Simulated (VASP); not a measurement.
# VOsC4N4 (P-43m) in VASP: notebook

The runs below take VOsC4N4 through single point, with PBE.

Everything below comes from runs of VASP 6.6.1. Logs are shortened: lines on timing, memory, paths and dates and some standing lists are left out, and cuts for length are marked.

### Step 1. The cell of the first run

Symmetry: P-43m, No. 215, cubic system. Conventional cell: a = 5.799 Å, b = 5.799 Å, c = 5.799 Å, α = 90.00°, β = 90.00°, γ = 90.00°. Within 2.6 Å of V (site symmetry -43m) lie 4 C at 1.93 Å. Os (site symmetry -43m) has 4 N at 1.89 Å within 2.5 Å. Within 1.6 Å of C (site symmetry 3m) lie 1 N at 1.20 Å. N (site symmetry 3m) has 1 C at 1.20 Å within 1.6 Å.

### Step 2. Single point, PBE

The input, INCAR:

```
ALGO = Normal
EDIFF = 1E-6
ENCUT = 520
GGA = PE
ISIF = 2
ISMEAR = 0
LASPH = True
LCHARG = True
LELF = True
LREAL = False
LVHAR = True
LWAVE = False
NBANDS = 40
NELM = 100
PREC = Accurate
SIGMA = 0.1
```

The input, KPOINTS:

```
k-points
0
Gamma
  8 8 8
```

The input, POSCAR:

```
VOsC4N4
1.0
    5.7987867351      0.0000000000      0.0000000000
    0.0000000000      5.7987867351      0.0000000000
    0.0000000000      0.0000000000      5.7987867351
V Os C N
1 1 4 4
Direct
    0.0000000000      0.0000000000      0.0000000000
    0.5000000000      0.5000000000      0.5000000000
    0.1922807338      0.1922807338      0.1922807338
    0.1922807338      0.8077192662      0.8077192662
    0.8077192662      0.1922807338      0.8077192662
    0.8077192662      0.8077192662      0.1922807338
    0.3121881378      0.3121881378      0.3121881378
    0.3121881378      0.6878118622      0.6878118622
    0.6878118622      0.3121881378      0.6878118622
    0.6878118622      0.6878118622      0.3121881378
```

Potentials or basis: VASP PAW PBE potentials, release 64 (V_sv, Os, C, N).

Started as:

```sh
$ cat potpaw_PBE.64/V_sv/POTCAR potpaw_PBE.64/Os/POTCAR potpaw_PBE.64/C/POTCAR potpaw_PBE.64/N/POTCAR > POTCAR
$ mpirun -np 1 vasp_std > vasp.out
```

OUTCAR:

```text
EDIFF = 1E-6
   ENCUT = 520
   GGA = PE
   ISIF = 2
   ISMEAR = 0
   LASPH = True
   LREAL = False
   NELM = 100
   PREC = Accurate

 ion  position               nearest neighbor table
   1  0.000  0.000  0.000-   3 1.93   4 1.93   5 1.93   6 1.93
   2  0.500  0.500  0.500-   7 1.89   8 1.89   9 1.89  10 1.89
   3  0.192  0.192  0.192-   7 1.20   1 1.93
   4  0.192  0.808  0.808-   8 1.20   1 1.93
   5  0.808  0.192  0.808-   9 1.20   1 1.93
   6  0.808  0.808  0.192-  10 1.20   1 1.93
   7  0.312  0.312  0.312-   3 1.20   2 1.89
   8  0.312  0.688  0.688-   4 1.20   2 1.89
   9  0.688  0.312  0.688-   5 1.20   2 1.89
  10  0.688  0.688  0.312-   6 1.20   2 1.89

  LATTYP: Found a simple cubic cell.
 ALAT       =     5.7987867351

  Lattice vectors:

 A1 = (   5.7987867351,   0.0000000000,   0.0000000000)
 A2 = (   0.0000000000,   5.7987867351,   0.0000000000)
 A3 = (   0.0000000000,   0.0000000000,   5.7987867351)

Analysis of symmetry for initial positions (statically):
=====================================================================
 Subroutine PRICEL returns:
 Original cell was already a primitive cell.

 Routine SETGRP: Setting up the symmetry group for a
 simple cubic supercell.

 Subroutine GETGRP returns: Found 24 space group operations
 (whereof 24 operations were pure point group operations)
 out of a pool of 48 trial point group operations.

The static configuration has the point symmetry T_d .

Analysis of symmetry for dynamics (positions and initial velocities):
=====================================================================
 Subroutine PRICEL returns:
 Original cell was already a primitive cell.

 Routine SETGRP: Setting up the symmetry group for a
 simple cubic supercell.

 Subroutine GETGRP returns: Found 24 space group operations
 (whereof 24 operations were pure point group operations)
 out of a pool of 48 trial point group operations.

The dynamic configuration has the point symmetry T_d .

 Subroutine INISYM returns: Found 24 space group operations
 (whereof 24 operations are pure point group operations),
 and found     1 'primitive' translations

----------------------------------------------------------------------------------------

                                     Primitive cell

  volume of cell :     194.9896

  direct lattice vectors                    reciprocal lattice vectors
     5.798786735  0.000000000  0.000000000     0.172449867  0.000000000  0.000000000
     0.000000000  5.798786735  0.000000000     0.000000000  0.172449867  0.000000000
     0.000000000  0.000000000  5.798786735     0.000000000  0.000000000  0.172449867

  length of vectors
     5.798786735  5.798786735  5.798786735     0.172449867  0.172449867  0.172449867

  position of ions in fractional coordinates (direct lattice)
     0.000000000  0.000000000  0.000000000
     0.500000000  0.500000000  0.500000000
     0.192280734  0.192280734  0.192280734
     0.192280734  0.807719266  0.807719266
     0.807719266  0.192280734  0.807719266
     0.807719266  0.807719266  0.192280734
     0.312188138  0.312188138  0.312188138
     0.312188138  0.687811862  0.687811862
     0.687811862  0.312188138  0.687811862
     0.687811862  0.687811862  0.312188138

  ion indices of the primitive-cell ions
   primitive index   ion index
                 1           1
                 2           2
                 3           3
                 4           4
                 5           5
                 6           6
                 7           7
                 8           8
                 9           9
                10          10

----------------------------------------------------------------------------------------

 KPOINTS: k-points

Automatic generation of k-mesh.
 Grid dimensions read from file:
 generate k-points for:    8    8    8

 Generating k-lattice:

  Cartesian coordinates                     Fractional coordinates (reciprocal lattice)
     0.021556233  0.000000000  0.000000000     0.125000000  0.000000000  0.000000000
     0.000000000  0.021556233  0.000000000     0.000000000  0.125000000  0.000000000
     0.000000000  0.000000000  0.021556233     0.000000000  0.000000000  0.125000000

  Length of vectors
     0.021556233  0.021556233  0.021556233

  Shift w.r.t. Gamma in fractional coordinates (k-lattice)
     0.000000000  0.000000000  0.000000000

 Subroutine IBZKPT returns following result:
 ===========================================

 Found     35 irreducible k-points:

 Following reciprocal coordinates:
            Coordinates               Weight
  0.000000  0.000000  0.000000      1.000000
  0.125000  0.000000  0.000000      6.000000
  0.250000  0.000000  0.000000      6.000000
  0.375000  0.000000  0.000000      6.000000
  0.500000  0.000000  0.000000      3.000000
  0.125000  0.125000  0.000000     12.000000
[... 16 lines left out ...]
  0.375000  0.375000  0.125000     24.000000
  0.500000  0.375000  0.125000     24.000000
[... 25 lines left out ...]
   ISIF   =      2    stress and relaxation
   ISYM   =      2    0-nonsym 1-usesym 2-fastsym
   POTIM  = 0.5000    time-step for ionic-motion
   TEBEG  =    0.0;   TEEND  =   0.0 temperature during run
   PSTRESS=    0.0 pullay stress
   NELECT =      57.0000    total number of electrons
   NUPDOWN=      -1.0000    fix difference up-down
   EMIN   =  10.00;   EMAX   =-10.00  energy-range for DOS
   EFERMI =   0.00;   METHOD = LEGACY
   ISMEAR =     0;   SIGMA  =   0.10  broadening in eV -4-tet -1-fermi 0-gaus
   EFERMI_NEDOS =   21; number of points for ismear=-14 and -15
   IALGO  =     38    algorithm
   IMIX   =      4    mixing-type and parameters
     AMIX     =   0.40;   BMIX     =  1.00
     AMIX_MAG =   1.60;   BMIX_MAG =  1.00
  volume/ion in A,a.u.               =      19.50       131.59
  Fermi-wavevector in a.u.,A,eV,Ry     =   1.086499  2.053185 16.061405  1.180480
  Thomas-Fermi vector in A             =   2.222637
   LORBIT       =      0    0 simple, 1 ext, 2 COOP (PROOUT), +10 PAW based schemes
   GGA     = PE    functional components
   LHFCALC =     F    Hartree Fock is set to
   AEXX    =    0.0000 exact exchange contribution
   IVDW    =     0    specifies the selected vdW correction
   LEPSILON=     F    determine dielectric tensor
   LRPA    =     F    only Hartree local field effects (RPA)
 non-spin polarized calculation
 Gauss-broadening in eV      SIGMA  =   0.10
  energy-cutoff  :      520.00
  volume of cell :      194.99
 maximum number of plane-waves:      5271
 NGX is ok and might be reduce to    48

 number of electron      56.9999994 magnetization

 Free energy of the ion-electron system (eV)
  ---------------------------------------------------
  ext. energy  EPLUGINS =         0.00000000
  ---------------------------------------------------
  free energy    TOTEN  =       -83.96831287 eV

  energy without entropy =      -83.94166709  energy(sigma->0) =      -83.95498998

 E-fermi :   0.3050     XC(G=0):  -7.6545

 val. band max:        0.2949373568   @ k =   0.2500   0.2500   0.0000
 cond. band min:       0.3053502619   @ k =   0.5000   0.5000   0.3750
 fundamental gap:      0.0104129051
 Fermi energy:         0.3050418949

 k-point     1 :       0.0000    0.0000    0.0000
  band No.  band energies     occupation
      1     -63.9369      2.00000
      2     -37.8156      2.00000
      3     -37.8156      2.00000
      4     -37.8156      2.00000
      5     -18.3068      2.00000
      6     -18.1019      2.00000
[... 32 lines left out ...]
     39       5.6772      0.00000
     40       5.6925      0.00000

 k-point     2 :       0.1250    0.0000    0.0000
  band No.  band energies     occupation
      1     -63.9369      2.00000
      2     -37.8156      2.00000
      3     -37.8156      2.00000
      4     -37.8156      2.00000
      5     -18.3022      2.00000
      6     -18.1064      2.00000
[... 935 lines left out ...]
     39       5.1658      0.00000
     40       5.3244      0.00000

 k-point    24 :       0.5000    0.3750    0.1250
  band No.  band energies     occupation
      1     -63.9369      2.00000
      2     -37.8156      2.00000
      3     -37.8156      2.00000
      4     -37.8156      2.00000
      5     -18.2518      2.00000
      6     -18.1271      2.00000
[... 32 lines left out ...]
     39       5.1486      0.00000
     40       5.3829      0.00000

 [... further k-points ...]

------------------------ aborting loop because EDIFF is reached ----------------------------------------

  FORCE on cell =-STRESS in cart. coord.  units (eV):
  Direction    XX          YY          ZZ          XY          YZ          ZX
  --------------------------------------------------------------------------------------
  -------------------------------------------------------------------------------------
  Total        0.6999446      0.6999446      0.6999446      0.0000000      0.0000000     -0.0000000
  in kB        5.7512579      5.7512579      5.7512579      0.0000000      0.0000000     -0.0000000
  external PRESSURE =       5.7512579 kB  Pullay stress =       0.0000000 kB

 VOLUME and BASIS-vectors are now :
 -----------------------------------------------------------------------------
  energy-cutoff  :      520.00
  volume of cell :      194.99
      direct lattice vectors                 reciprocal lattice vectors
     5.798786735  0.000000000  0.000000000     0.172449867  0.000000000  0.000000000
     0.000000000  5.798786735  0.000000000     0.000000000  0.172449867  0.000000000
     0.000000000  0.000000000  5.798786735     0.000000000  0.000000000  0.172449867

 POSITION                                       TOTAL-FORCE (eV/Angst)
 -----------------------------------------------------------------------------------
      0.00000      0.00000      0.00000         0.000000      0.000000     -0.000000
      2.89939      2.89939      2.89939         0.000000      0.000000     -0.000000
      1.11499      1.11499      1.11499        -0.096560     -0.096560     -0.096560
      1.11499      4.68379      4.68379        -0.096560      0.096560      0.096560
      4.68379      1.11499      4.68379         0.096560     -0.096560      0.096560
      4.68379      4.68379      1.11499         0.096560      0.096560     -0.096560
      1.81031      1.81031      1.81031        -0.019384     -0.019384     -0.019384
      1.81031      3.98847      3.98847        -0.019384      0.019384      0.019384
      3.98847      1.81031      3.98847         0.019384     -0.019384      0.019384
      3.98847      3.98847      1.81031         0.019384      0.019384     -0.019384
 -----------------------------------------------------------------------------------
    total drift:                               -0.000000     -0.000000      0.000000

  FREE ENERGIE OF THE ION-ELECTRON SYSTEM (eV)
  ---------------------------------------------------
  free  energy   TOTEN  =       -83.9683128712 eV

  energy  without entropy=      -83.9416670912  energy(sigma->0) =      -83.95498998
```

Wall time 3.1 min (1 thread of Intel Xeon 6975P-C (Granite Rapids), shared host); peak memory 0.49 GiB.

What came out:

```yaml
Free_energy: -83.9683 eV
Pressure: 0.6 GPa
Largest_force: 0.167 eV/Å
Band_gap_on_the_k_mesh: zero (an odd number of electrons rules out a gap without spin polarisation)
```

Forces in eV/Å, atoms in the order of the input:
```
V    0.000  0.000  0.000
Os   0.000  0.000  0.000
C   -0.097 -0.097 -0.097
C   -0.097  0.097  0.097
C    0.097 -0.097  0.097
C    0.097  0.097 -0.097
N   -0.019 -0.019 -0.019
N   -0.019  0.019  0.019
N    0.019 -0.019  0.019
N    0.019  0.019 -0.019
```

Levels at points of the mesh, in eV from the Fermi level:
| k point | band 27 | band 28 | band 29 | band 30 | band 31 | band 32 |
| --- | --- | --- | --- | --- | --- | --- |
| (0.00, 0.00, 0.00) | -0.35 | -0.35 | -0.35 | 0.74 | 0.74 | 1.65 |
| (0.50, 0.00, 0.00) | -0.87 | -0.16 | -0.16 | -0.13 | 1.33 | 1.49 |
| (0.50, 0.50, 0.00) | -0.91 | -0.15 | 0.12 | 0.12 | 1.30 | 1.30 |
| (0.50, 0.50, 0.50) | -0.02 | -0.02 | -0.02 | 0.75 | 0.75 | 1.51 |

Caveat: spin-orbit coupling is left out, which moves the levels of the heavy elements; an odd number of electrons without spin polarisation forces a metal; a magnetic or distorted state may lie lower; the run has no spin polarisation. With open d or f shells a metallic result of PBE can be an artefact of self-interaction; +U or a hybrid may open a gap.

### Step 3. Single point, PBE, collinear spin, ferrimagnetic start

The input, INCAR:

```
SYSTEM = VOsC4N4
ALGO = Normal
EDIFF = 1E-7
ENCUT = 520
GGA = PE
ISIF = 2
ISMEAR = 0
ISPIN = 2
LASPH = .TRUE.
LCHARG = .FALSE.
LMAXMIX = 4
LORBIT = 11
LREAL = .FALSE.
LWAVE = .FALSE.
MAGMOM = -2 1 0 0 0 0 0 0 0 0
NBANDS = 44
NELM = 150
PREC = Accurate
SIGMA = 0.1
```

The input, KPOINTS:

```
k-points
0
G
  4 4 4
  0 0 0
```

The input, POSCAR:

```
VOsC4N4
1.0
    5.8013551234      0.0000000000      0.0000000000
    0.0000000000      5.8013551234      0.0000000000
    0.0000000000      0.0000000000      5.8013551234
V Os C N
1 1 4 4
Direct
    0.0000000000      0.0000000000      0.0000000000
    0.5000000000      0.5000000000      0.5000000000
    0.1923316942      0.1923316942      0.1923316942
    0.1923316942      0.8076683058      0.8076683058
    0.8076683058      0.1923316942      0.8076683058
    0.8076683058      0.8076683058      0.1923316942
    0.3122294232      0.3122294232      0.3122294232
    0.3122294232      0.6877705768      0.6877705768
    0.6877705768      0.3122294232      0.6877705768
    0.6877705768      0.6877705768      0.3122294232
```

Potentials or basis: VASP PAW PBE potentials, release 64 (V_sv, Os, C, N).

Started as:

```sh
$ cat potpaw_PBE.64/V_sv/POTCAR potpaw_PBE.64/Os/POTCAR potpaw_PBE.64/C/POTCAR potpaw_PBE.64/N/POTCAR > POTCAR
$ mpirun -np 1 vasp_std > vasp.out
```

Run time: 2.8 min. Hardware: 1 thread of Intel Xeon 6975P-C (Granite Rapids), shared host; peak memory 0.48 GiB.

The run converged. Its results:

```yaml
Free_energy: -83.9790 eV
Pressure: 0.4 GPa
Largest_force: 0.171 eV/Å
Net_moment: 0.00 μB per cell
Valence_electrons_inside_the_program's_atomic_spheres: V 11.74; Os 7.65; C 2.56; N 3.88
```

Forces on the atoms (eV/Å):
```
V    0.000  0.000  0.000
Os   0.000  0.000  0.000
C   -0.099 -0.099 -0.099
C   -0.099  0.099  0.099
C    0.099 -0.099  0.099
C    0.099  0.099 -0.099
N   -0.026 -0.026 -0.026
N   -0.026  0.026  0.026
N    0.026 -0.026  0.026
N    0.026  0.026 -0.026
```

Levels at points of the mesh, in eV from the Fermi level:
Spin up:
```csv
k point,band 27,band 28,band 29,band 30,band 31,band 32
"(0.00, 0.00, 0.00)",-0.39,-0.39,-0.39,0.69,0.69,1.60
"(0.50, 0.00, 0.00)",-0.90,-0.20,-0.20,-0.17,1.29,1.45
"(0.50, 0.50, 0.00)",-0.95,-0.19,0.07,0.07,1.26,1.26
"(0.50, 0.50, 0.50)",-0.06,-0.06,-0.06,0.71,0.71,1.47
```
Spin down:
| k point | band 26 | band 27 | band 28 | band 29 | band 30 | band 31 | band 32 | band 33 |
| --- | --- | --- | --- | --- | --- | --- | --- | --- |
| (0.00, 0.00, 0.00) | -2.07 | -0.39 | -0.39 | -0.39 | 0.69 | 0.69 | 1.60 | 1.60 |
| (0.50, 0.00, 0.00) | -1.20 | -0.90 | -0.20 | -0.20 | -0.17 | 1.29 | 1.45 | 1.55 |
| (0.50, 0.50, 0.00) | -1.14 | -0.95 | -0.19 | 0.07 | 0.07 | 1.26 | 1.26 | 1.32 |
| (0.50, 0.50, 0.50) | -1.92 | -0.06 | -0.06 | -0.06 | 0.71 | 0.71 | 1.47 | 1.47 |

Caveat: the moments typed at the start vanished in this run; spin-orbit coupling is left out, which moves the levels of the heavy elements. With open d or f shells a metallic result of PBE can be an artefact of self-interaction; +U or a hybrid may open a gap.

### Step 4. Single point, PBE, collinear spin, ferrimagnetic start

This run uses another cell than the first one, of 20.09 Å³/atom.

The input, INCAR:

```
SYSTEM = VOsC4N4
PREC = Accurate
ENCUT = 520
EDIFF = 1E-7
ISMEAR = 0
SIGMA = 0.1
LREAL = .False.
LASPH = .True.
NELM = 150
ALGO = Normal
ISIF = 2
LWAVE = .False.
LCHARG = .False.
ISPIN = 2
MAGMOM = -2 1 0 0 0 0 0 0 0 0
LORBIT = 11
LMAXMIX = 4
GGA = PE
NBANDS = 44
```

The input, KPOINTS:

```
regular mesh
0
Gamma
  4 4 4
  0 0 0
```

The input, POSCAR:

```
VOsC4N4
1.0
    5.8566411300      0.0000000000      0.0000000000
    0.0000000000      5.8566411300      0.0000000000
    0.0000000000      0.0000000000      5.8566411300
V Os C N
1 1 4 4
Direct
    0.0000000000      0.0000000000      0.0000000000
    0.5000000000      0.5000000000      0.5000000000
    0.1889787100      0.1889787100      0.1889787100
    0.1889787100      0.8110212900      0.8110212900
    0.8110212900      0.1889787100      0.8110212900
    0.8110212900      0.8110212900      0.1889787100
    0.3043178200      0.3043178200      0.3043178200
    0.3043178200      0.6956821800      0.6956821800
    0.6956821800      0.3043178200      0.6956821800
    0.6956821800      0.6956821800      0.3043178200
```

Started as:

```sh
$ cat potpaw_PBE.64/V_sv/POTCAR potpaw_PBE.64/Os/POTCAR potpaw_PBE.64/C/POTCAR potpaw_PBE.64/N/POTCAR > POTCAR
$ mpirun -np 1 vasp_std > vasp.out
```

It took 3.3 min on 1 thread of Intel Xeon 6975P-C (Granite Rapids), shared host; peak memory 0.48 GiB.

It converged, with:

```yaml
Free_energy: -83.5286 eV
Pressure: 2.3 GPa
Largest_force: 3.896 eV/Å
Band_gap_on_the_k_mesh: zero (filled and empty bands overlap)
Net_moment: 0.96 μB per cell
Site_moments: V -0.75; Os +1.23; C +0.08; N -0.03 μB
Valence_electrons_inside_the_program's_atomic_spheres: V 11.80; Os 7.18; C 2.64; N 3.89
```

Forces in eV/Å, atoms in the order of the input:
```
V    0.000  0.000  0.000
Os   0.000  0.000  0.000
C   -1.177 -1.177 -1.177
C   -1.177  1.177  1.177
C    1.177 -1.177  1.177
C    1.177  1.177 -1.177
N    2.249  2.249  2.249
N    2.249 -2.249 -2.249
N   -2.249  2.249 -2.249
N   -2.249 -2.249  2.249
```

Levels at points of the mesh, in eV from the Fermi level:
Spin up:
```tsv
k point	band 26	band 27	band 28	band 29	band 30	band 31	band 32	band 33
(0.00, 0.00, 0.00)	-1.90	-0.52	-0.52	-0.52	0.88	0.88	1.42	1.42
(0.50, 0.00, 0.00)	-1.27	-0.77	-0.37	-0.37	0.24	1.07	1.43	1.47
(0.50, 0.50, 0.00)	-1.26	-0.79	-0.12	-0.12	0.22	1.12	1.21	1.21
(0.50, 0.50, 0.50)	-1.83	-0.20	-0.20	-0.20	0.88	0.88	1.33	1.33
```
Spin down:
```tsv
k point	band 24	band 25	band 26	band 27	band 28	band 29	band 30	band 31	band 32	band 33
(0.00, 0.00, 0.00)	-4.44	-1.77	-1.77	-0.08	-0.08	-0.08	0.39	0.39	1.65	1.65
(0.50, 0.00, 0.00)	-4.53	-1.36	-0.96	-0.80	-0.52	0.10	0.10	1.32	1.34	1.65
(0.50, 0.50, 0.00)	-4.54	-1.25	-0.96	-0.80	-0.54	0.39	0.39	1.34	1.34	1.35
(0.50, 0.50, 0.50)	-4.31	-1.73	-1.73	0.29	0.29	0.29	0.41	0.41	1.50	1.50
```

Caveat: spin-orbit coupling is left out, which moves the levels of the heavy elements; forces of over 1 eV/Å act on the atoms, so gaps and moduli don't describe the material at rest.

### Step 5. Summary

| spin | cell | k mesh | gap on the mesh (eV) | pressure (GPa) | moment (μB) | largest force (eV/Å) |
| --- | --- | --- | --- | --- | --- | --- |
| off | a = 5.799 Å, 10 atoms, atomic positions A | 8 × 8 × 8 | none | 0.6 | - | 0.17 |
| collinear, ferrimagnetic start | a = 5.801 Å, 10 atoms, atomic positions A | 4 × 4 × 4 | none | 0.4 | 0.00 | 0.17 |
| collinear, ferrimagnetic start | a = 5.857 Å, 10 atoms, atomic positions B | 4 × 4 × 4 | none | 2.3 | 0.96 | 3.90 |

Alike in all rows: task single point; level PBE; potentials or basis VASP PAW PBE potentials, release 64 (V_sv, Os, C, N); cutoff (eV) 520; smearing gaussian 0.1 eV.

Caveats: spin-orbit coupling is left out, which moves the levels of the heavy elements; an odd number of electrons without spin polarisation forces a metal (at least some runs); a magnetic or distorted state may lie lower (at least some runs); the moments typed at the start vanished in this run (at least some runs); forces of over 1 eV/Å act on the atoms, so gaps and moduli don't describe the material at rest (at least some runs).

Absolute energies hang on the potentials; compare differences alone.

The gap in the log of VASP goes by the Fermi energy; the results here count the filled bands.